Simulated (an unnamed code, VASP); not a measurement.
**One calculation of Al3GaN4, two programs**

Contents of POSCAR:

```
Al3GaN4
1.0
    3.0513037356      0.0000000000      0.0000000000
    0.0000000000      3.0513037356      0.0000000000
    0.0000000000      0.0000000000      8.6094543333
Al N Ga
3 4 1
Direct
    0.0000000000      0.0000000000      0.7537727936
    0.5000000000      0.5000000000      0.0000000000
    0.0000000000      0.0000000000      0.2462272064
    0.0000000000      0.5000000000      0.8767730948
    0.5000000000      0.0000000000      0.1232269052
    0.0000000000      0.5000000000      0.3677958638
    0.5000000000      0.0000000000      0.6322041362
    0.5000000000      0.5000000000      0.5000000000
```

File INCAR.step1:

```
ALGO = Normal
EDIFF = 1E-4
ENCUT = 520
GGA = PE
ISMEAR = 0
LASPH = True
LCHARG = False
LREAL = False
LWAVE = True
NBANDS = 31
NELM = 80
PREC = Accurate
SIGMA = 0.01
```

File INCAR.step2:

```
ALGO = Normal
EDIFF = 1E-7
ENCUT = 520
ISIF = 2
ISMEAR = 0
ISTART = 1
LASPH = True
LCHARG = False
LMIXTAU = True
LREAL = False
LWAVE = False
METAGGA = R2SCAN
NBANDS = 31
NELM = 80
PREC = Accurate
SIGMA = 0.01
```

KPOINTS

```
k-points
0
Gamma
  6 6 4
```

Input for the unnamed code:

```yaml
crystal:
  lattice:
    - [3.0513037356, 0.0, 0.0]
    - [0.0, 3.0513037356, 0.0]
    - [0.0, 0.0, 8.6094543333]
  atoms:
    - { symbol: Al, position: [0.0, 0.0, 0.7537727936] }
    - { symbol: "N", position: [0.0, 0.5, 0.8767730948] }
    - { symbol: Al, position: [0.5, 0.5, 0.0] }
    - { symbol: "N", position: [0.5, 0.0, 0.1232269052] }
    - { symbol: Al, position: [0.0, 0.0, 0.2462272064] }
    - { symbol: "N", position: [0.0, 0.5, 0.3677958638] }
    - { symbol: Ga, position: [0.5, 0.5, 0.5] }
    - { symbol: "N", position: [0.5, 0.0, 0.6322041362] }
kpoints:
  mp_grid: { grid: [6, 6, 4] }
hamiltonian:
  xc: r2scan
scf:
  occupations: { method: fixed }
  n_extra_bands: 6
output:
  forces: true
  stress: true
  eigenvalues: true
```

Alike in both runs: task single point; functional r2SCAN; k mesh 6 × 6 × 4; no spin polarisation.

|  | VASP | unnamed code |
| --- | --- | --- |
| version | VASP 6.6.1 | unnamed code |
| potentials or method | VASP PAW PBE potentials, release 64 (Al, N, Ga_d) | plane waves, PAW |
| plane-wave cutoff (eV) | 520 | 500 |
| occupations | gaussian, width 0.01 eV | fixed |
| valence electrons in the cell | 42 | 42 |

VASP gave:

```
gap on the k mesh at the Fermi level (eV) : 3.84
pressure (GPa)                            : 14.6
rms of the force components (eV/Å)        : 0.035
```

Q: Which values does the unnamed code return?

A: gap on the k mesh at the Fermi level (eV): 3.85; pressure (GPa): 14.5; rms of the force components (eV/Å): 0.010.

VASP's potentials were made for PBE, not for r2SCAN.

Cost of the runs:

- unnamed code: 6.2 s of wall time on 2 threads of an Arm Neoverse V2, started by `dft run input.yaml --threads 2 --pin off --max-ram 3686MiB --backend cpu --events-out ev --progress --plain --runs-dir out`.

Each run was timed once on a shared host, so it is rough. A time includes anything else that the run computed. The unnamed code was a development build. These times show the scale of the cost.
